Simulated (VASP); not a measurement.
Write the native input for VASP 6.6.1 that does the following.

- Task: single point
- Functional: PBE
- Potentials or basis: VASP PAW PBE potentials, release 64 (Zr_sv, Sc_sv, F)
- Cutoff: 600 eV
- k mesh: 5 × 5 × 2
- Occupations: gaussian, width 0.2 eV
- Spin: no spin polarisation
- Dipole correction: no
- Further INCAR settings: ALGO = Normal; EDIFF = 1e-06; NBANDS = 37

The structure of Zr2ScF3 lies in POSCAR:

```
Zr2ScF3
1.0
    3.9321774701      0.0000000000      0.0000000000
   -1.9660887350      3.4053655813      0.0000000000
    0.0000000000      0.0000000000      9.4685008710
Zr Sc F
2 1 3
Direct
    0.0000000000      0.0000000000      0.8025189004
    0.0000000000      0.0000000000      0.1974810996
    0.0000000000      0.0000000000      0.5000000000
    0.3333333333      0.6666666667      0.0000000000
    0.6666666667      0.3333333333      0.0000000000
    0.0000000000      0.0000000000      0.0000000000
```

The cell was generated, and may not be a known phase.

These files were run (other wordings do the same):

INCAR

```
SYSTEM = Zr2ScF3
  PREC = Accurate
  ENCUT = 600
  EDIFF = 1E-6
  ISMEAR = 0
  SIGMA = 0.2
  LREAL = .False.
  LASPH = .True.
  NELM = 120
  ALGO = Normal
  ISIF = 2
  LWAVE = .False.
  LCHARG = .False.
  GGA = PE
  NBANDS = 37
  GGA_COMPAT = .False.
```

KPOINTS

```
regular mesh
0
Gamma
  5 5 2
  0 0 0
```

Potentials or basis: VASP PAW PBE potentials, release 64 (Zr_sv, Sc_sv, F).

The run is started by

```sh
$ cat potpaw_PBE.64/Zr_sv/POTCAR potpaw_PBE.64/Sc_sv/POTCAR potpaw_PBE.64/F/POTCAR > POTCAR
$ mpirun -np 1 vasp_std > vasp.out
```

Results of the run:

- Pressure: 0.0 GPa
- Largest force: 0.152 eV/Å
- Band gap on the k mesh: zero (bands 28 and 29 overlap by 0.78 eV)

Caveat: the k points lie up to 0.37 Å⁻¹ apart, too coarse for converged energies and pressures of a metal.

Run time: 120 s on 1 thread of Intel Xeon 8481C (shared host), peak memory 0.29 GiB.
